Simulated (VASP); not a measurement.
# ZrSi2 (Cmcm) in VASP: single point with PBEsol

Aim: the single point of ZrSi2 with PBEsol.

Program: VASP 6.6.1. These are calculated values, not measurements. Logs are shortened: lines on timing, memory, paths and dates and some standing lists are left out, and cuts for length are marked.

## 1. The cell of the first run

The structure is orthorhombic, space group Cmcm (No. 63). Conventional cell: a = 3.619 Å, b = 14.347 Å, c = 3.547 Å, α = 90.00°, β = 90.00°, γ = 90.00°. Zr (site symmetry m2m) has 10 Si at 2.64 to 2.91 Å and 6 Zr at 3.49 to 3.62 Å within 3.7 Å. Si (site symmetry m2m) has 2 Si at 2.35 Å and 6 Zr at 2.64 to 2.91 Å within 3.1 Å. Within 3.4 Å of Si (site symmetry m2m) lie 8 Si at 2.53 to 3.35 Å and 4 Zr at 2.74 to 2.76 Å.

## 2. Single point, PBEsol (strain -0.015 along x and y, -0.030 along z)

INCAR

```
SYSTEM = ZrSi2
ALGO     = Normal         ! electronic algorithm
EDIFF    = 1E-6           ! SCF threshold, eV
ENCUT    = 520            ! plane-wave cutoff, eV
GGA      = PS             ! functional
ISIF     = 2              ! what is computed and relaxed
ISMEAR   = 0              ! smearing method
LASPH    = .TRUE.         ! aspherical terms in the spheres
LCHARG   = .FALSE.        ! write CHGCAR
LREAL    = .FALSE.        ! projectors in reciprocal space
LWAVE    = .FALSE.        ! write WAVECAR
NBANDS   = 29             ! bands
NELM     = 60             ! most SCF steps
PREC     = Accurate       ! precision mode
SIGMA    = 0.15           ! smearing width, eV
```

KPOINTS

```
k-points
0
G
  14 14 14
  0 0 0
```

POSCAR

```
ZrSi2
1.0
    1.8095723370     -7.1737008423      0.0000000000
    1.8095723370      7.1737008423      0.0000000000
    0.0000000000      0.0000000000      3.5470626083
Zr Si
2 4
Direct
    0.8952826020      0.1047173980      0.7500000000
    0.1047173980      0.8952826020      0.2500000000
    0.5539585034      0.4460414966      0.7500000000
    0.4460414966      0.5539585034      0.2500000000
    0.2502317899      0.7497682101      0.7500000000
    0.7497682101      0.2502317899      0.2500000000
```

Potentials or basis: VASP PAW PBE potentials, release 64 (Zr_sv, Si).

On the command line:

```sh
$ cat potpaw_PBE.64/Zr_sv/POTCAR potpaw_PBE.64/Si/POTCAR > POTCAR
$ mpirun -np 1 vasp_std > vasp.out
```

OUTCAR:

```text
SYSTEM = ZrSi2
   EDIFF = 1E-6
   ENCUT = 520
   GGA = PS
   ISIF = 2
   ISMEAR = 0
   LASPH = .TRUE.
   LREAL = .FALSE.
   NELM = 60
   PREC = Accurate

 ion  position               nearest neighbor table
   1  0.895  0.105  0.750-   4 2.64   4 2.64   4 2.64   4 2.64   6 2.74   6 2.74   5 2.76   5 2.76
                             3 2.91   3 2.91   2 3.49   2 3.49
   2  0.105  0.895  0.250-   3 2.64   3 2.64   3 2.64   3 2.64   5 2.74   5 2.74   6 2.76   6 2.76
                             4 2.91   4 2.91   1 3.49   1 3.49
   3  0.554  0.446  0.750-   4 2.35   4 2.35   2 2.64   2 2.64   2 2.64   2 2.64   1 2.91   1 2.91

   4  0.446  0.554  0.250-   3 2.35   3 2.35   1 2.64   1 2.64   1 2.64   1 2.64   2 2.91   2 2.91

   5  0.250  0.750  0.750-   6 2.53   6 2.53   6 2.53   6 2.53   2 2.74   2 2.74   1 2.76   1 2.76

   6  0.750  0.250  0.250-   5 2.53   5 2.53   5 2.53   5 2.53   1 2.74   1 2.74   2 2.76   2 2.76

  LATTYP: Found a base centered orthorhombic cell.
 ALAT       =     3.6191446740
 B/A-ratio  =     3.9643073093
 C/A-ratio  =     0.9800831212

  Lattice vectors:

 A1 = (   1.8095723370,  -7.1737008423,   0.0000000000)
 A2 = (   1.8095723370,   7.1737008423,   0.0000000000)
 A3 = (   0.0000000000,   0.0000000000,   3.5470626083)

Analysis of symmetry for initial positions (statically):
=====================================================================
 Subroutine PRICEL returns:
 Original cell was already a primitive cell.

 Routine SETGRP: Setting up the symmetry group for a
 base centered orthorhombic supercell.

 Subroutine GETGRP returns: Found  8 space group operations
 (whereof  4 operations were pure point group operations)
 out of a pool of  8 trial point group operations.

The static configuration has the point symmetry C_2h.
 The point group associated with its full space group is D_2h.

Analysis of symmetry for dynamics (positions and initial velocities):
=====================================================================
 Subroutine PRICEL returns:
 Original cell was already a primitive cell.

 Routine SETGRP: Setting up the symmetry group for a
 base centered orthorhombic supercell.

 Subroutine GETGRP returns: Found  8 space group operations
 (whereof  4 operations were pure point group operations)
 out of a pool of  8 trial point group operations.

The dynamic configuration has the point symmetry C_2h.
 The point group associated with its full space group is D_2h.

 Subroutine INISYM returns: Found  8 space group operations
 (whereof  4 operations are pure point group operations),
 and found     1 'primitive' translations

----------------------------------------------------------------------------------------

                                     Primitive cell

  volume of cell :      92.0912

  direct lattice vectors                    reciprocal lattice vectors
     1.809572337 -7.173700842  0.000000000     0.276308379 -0.069699031  0.000000000
     1.809572337  7.173700842  0.000000000     0.276308379  0.069699031  0.000000000
     0.000000000  0.000000000  3.547062608     0.000000000  0.000000000  0.281923414

  length of vectors
     7.398414412  7.398414412  3.547062608     0.284963639  0.284963639  0.281923414

  position of ions in fractional coordinates (direct lattice)
     0.895282602  0.104717398  0.750000000
     0.104717398  0.895282602  0.250000000
     0.553958503  0.446041497  0.750000000
     0.446041497  0.553958503  0.250000000
     0.250231790  0.749768210  0.750000000
     0.749768210  0.250231790  0.250000000

  ion indices of the primitive-cell ions
   primitive index   ion index
                 1           1
                 2           2
                 3           3
                 4           4
                 5           5
                 6           6

----------------------------------------------------------------------------------------

 KPOINTS: k-points

Automatic generation of k-mesh.
 Grid dimensions read from file:
 generate k-points for:   14   14   14

 Generating k-lattice:

  Cartesian coordinates                     Fractional coordinates (reciprocal lattice)
     0.019736313 -0.004978502  0.000000000     0.071428571  0.000000000  0.000000000
     0.019736313  0.004978502  0.000000000     0.000000000  0.071428571  0.000000000
     0.000000000  0.000000000  0.020137387     0.000000000  0.000000000  0.071428571

  Length of vectors
     0.020354546  0.020354546  0.020137387

  Shift w.r.t. Gamma in fractional coordinates (k-lattice)
     0.000000000  0.000000000  0.000000000

 Subroutine IBZKPT returns following result:
 ===========================================

 Found    456 irreducible k-points:

 Following reciprocal coordinates:
            Coordinates               Weight
  0.000000  0.000000  0.000000      1.000000
  0.071429  0.000000  0.000000      4.000000
  0.142857  0.000000  0.000000      4.000000
  0.214286  0.000000  0.000000      4.000000
  0.285714  0.000000  0.000000      4.000000
  0.357143  0.000000  0.000000      4.000000
[... 16 lines left out ...]
  0.214286  0.142857  0.000000      4.000000
  0.285714  0.142857  0.000000      4.000000
 [... further k-points ...]
   k-points           NKPTS =    456   k-points in BZ     NKDIM =    456   number of bands    NBANDS=     29
   number of dos      NEDOS =    301   number of ions     NIONS =      6
   total plane-waves  NPLWV =  87808
   dimension x,y,z NGX =    56 NGY =   56 NGZ =   28
   dimension x,y,z NGXF=   112 NGYF=  112 NGZF=   56
   ions per type =               2   4
   NGX,Y,Z   is equivalent  to a cutoff of  12.58, 12.58, 13.12 a.u.
   NGXF,Y,Z  is equivalent  to a cutoff of  25.17, 25.17, 26.25 a.u.
 SYSTEM =  ZrSi2
   PREC   = accura    normal or accurate (medium, high low for compatibility)
   ISTART =      0    job   : 0-new  1-cont  2-samecut
   ICHARG =      2    charge: 1-file 2-atom 10-const
   ISPIN  =      1    spin polarized calculation?
   LNONCOLLINEAR =      F non collinear calculations
   LSORBIT =      F    spin-orbit coupling
   LASPH  =      T    aspherical Exc in radial PAW
   ENCUT  =  520.0 eV  38.22 Ry    6.18 a.u.  13.76 13.76  6.60*2*pi/ulx,y,z
   NELM   =     60;   NELMIN=  2; NELMDL= -5     # of ELM steps
   EDIFF  = 0.1E-05   stopping-criterion for ELM
   LREAL  =      F    real-space projection
   EDIFFG = 0.1E-04   stopping-criterion for IOM
   NSW    =      0    number of steps for IOM
   IBRION =     -1    ionic relax: 0-MD 1-quasi-New 2-CG
   NFREE  =      0    steps in history (QN), initial steepest desc. (CG)
   ISIF   =      2    stress and relaxation
   ISYM   =      2    0-nonsym 1-usesym 2-fastsym
   POTIM  = 0.5000    time-step for ionic-motion
   TEBEG  =    0.0;   TEEND  =   0.0 temperature during run
   PSTRESS=    0.0 pullay stress
   NELECT =      40.0000    total number of electrons
   NUPDOWN=      -1.0000    fix difference up-down
   EMIN   =  10.00;   EMAX   =-10.00  energy-range for DOS
   EFERMI =   0.00;   METHOD = LEGACY
   ISMEAR =     0;   SIGMA  =   0.15  broadening in eV -4-tet -1-fermi 0-gaus
   EFERMI_NEDOS =   21; number of points for ismear=-14 and -15
   IALGO  =     38    algorithm
   IMIX   =      4    mixing-type and parameters
     AMIX     =   0.40;   BMIX     =  1.00
     AMIX_MAG =   1.60;   BMIX_MAG =  1.00
  volume/ion in A,a.u.               =      15.35       103.58
  Fermi-wavevector in a.u.,A,eV,Ry     =   1.239811  2.342903 20.913940  1.537131
  Thomas-Fermi vector in A             =   2.374278
   LORBIT       =      0    0 simple, 1 ext, 2 COOP (PROOUT), +10 PAW based schemes
   GGA     = PS    functional components
   LHFCALC =     F    Hartree Fock is set to
   AEXX    =    0.0000 exact exchange contribution
   IVDW    =     0    specifies the selected vdW correction
   LEPSILON=     F    determine dielectric tensor
   LRPA    =     F    only Hartree local field effects (RPA)
 non-spin polarized calculation
 Gauss-broadening in eV      SIGMA  =   0.15
  energy-cutoff  :      520.00
  volume of cell :       92.09
 maximum number of plane-waves:      2508
   NGX = 27   NGY = 27   NGZ = 13

 number of electron      40.0000000 magnetization

 Free energy of the ion-electron system (eV)
  ---------------------------------------------------
  ext. energy  EPLUGINS =         0.00000000
  ---------------------------------------------------
  free energy    TOTEN  =       -45.52193386 eV

  energy without entropy =      -45.50869021  energy(sigma->0) =      -45.51531203

 E-fermi :  11.0277     XC(G=0): -11.7408

 val. band max:       11.0273032622   @ k =   0.4286   0.4286   0.0714
 cond. band min:      11.0349112800   @ k =  -0.4286   0.2143   0.1429
 fundamental gap:      0.0076080178
 Fermi energy:        11.0276545523

 k-point     1 :       0.0000    0.0000    0.0000
  band No.  band energies     occupation
      1     -37.3450      2.00000
      2     -37.3245      2.00000
      3     -15.7335      2.00000
      4     -15.5318      2.00000
      5     -15.4978      2.00000
      6     -15.4871      2.00000
[... 21 lines left out ...]
     28      14.2160      0.00000
     29      15.3577      0.00000

 k-point     2 :       0.0714    0.0000    0.0000
  band No.  band energies     occupation
      1     -37.3443      2.00000
      2     -37.3239      2.00000
      3     -15.7308      2.00000
      4     -15.5453      2.00000
      5     -15.5096      2.00000
      6     -15.4863      2.00000
[... 21 lines left out ...]
     28      14.7319      0.00000
     29      14.9205      0.00000

 k-point     3 :       0.1429    0.0000    0.0000
  band No.  band energies     occupation
      1     -37.3423      2.00000
      2     -37.3221      2.00000
      3     -15.7230      2.00000
      4     -15.5826      2.00000
      5     -15.5425      2.00000
      6     -15.4843      2.00000
[... 638 lines left out ...]
      5     -15.6869      2.00000
      6     -15.4723      2.00000
[... 21 lines left out ...]
     28      14.8783      0.00000
     29      15.2781      0.00000

 k-point    24 :       0.2857    0.1429    0.0000
  band No.  band energies     occupation
      1     -37.3315      2.00000
      2     -37.3122      2.00000
      3     -15.7834      2.00000
      4     -15.7195      2.00000
      5     -15.6795      2.00000
      6     -15.4714      2.00000
[... 21 lines left out ...]
     28      14.6891      0.00000
     29      15.3299      0.00000

 [... further k-points ...]
[... 5 lines left out ...]
  --------------------------------------------------------------------------------------
  -------------------------------------------------------------------------------------
  Total        5.2516082      4.6174883      7.7785267      0.0000000      0.0000000      0.0000000
  in kB       91.3660482     80.3338025    135.3286872      0.0000000      0.0000000      0.0000000
  external PRESSURE =     102.3428460 kB  Pullay stress =       0.0000000 kB

 VOLUME and BASIS-vectors are now :
 -----------------------------------------------------------------------------
  energy-cutoff  :      520.00
  volume of cell :       92.09
      direct lattice vectors                 reciprocal lattice vectors
     1.809572337 -7.173700842  0.000000000     0.276308379 -0.069699031  0.000000000
     1.809572337  7.173700842  0.000000000     0.276308379  0.069699031  0.000000000
     0.000000000  0.000000000  3.547062608     0.000000000  0.000000000  0.281923414

 POSITION                                       TOTAL-FORCE (eV/Angst)
 -----------------------------------------------------------------------------------
      1.80957     -5.67128      2.66030         0.000000     -0.103010     -0.000000
      1.80957      5.67128      0.88677         0.000000      0.103010      0.000000
      1.80957     -0.77416      2.66030         0.000000     -0.172151      0.000000
      1.80957      0.77416      0.88677         0.000000      0.172151     -0.000000
      1.80957      3.58352      2.66030         0.000000     -0.063723     -0.000000
      1.80957     -3.58352      0.88677         0.000000      0.063723      0.000000
 -----------------------------------------------------------------------------------
    total drift:                                0.000000     -0.000000      0.000000

  FREE ENERGIE OF THE ION-ELECTRON SYSTEM (eV)
  ---------------------------------------------------
  free  energy   TOTEN  =       -45.5219338601 eV

  energy  without entropy=      -45.5086902069  energy(sigma->0) =      -45.51531203
```

Run time: 49 min. Hardware: 1 thread of Intel Xeon 8259CL, shared host; peak memory 1 GiB.

Results:

```yaml
Free_energy: -45.5219 eV
Pressure: 10.2 GPa
Largest_force: 0.172 eV/Å
Band_gap_on_the_k_mesh: zero (bands 20 and 21 overlap by 1.17 eV)
```

Forces in eV/Å, atoms in the order of the input:
```
Zr   0.000 -0.103  0.000
Zr   0.000  0.103  0.000
Si   0.000 -0.172  0.000
Si   0.000  0.172  0.000
Si   0.000 -0.064  0.000
Si   0.000  0.064  0.000
```

Caveat: the cell differs from its parent crystal (strain -0.015 along x and y, -0.030 along z); the stress differs along the axes, from 8 to 14 GPa; the PAW data sets were made with another functional, which shifts forces and pressure a little.
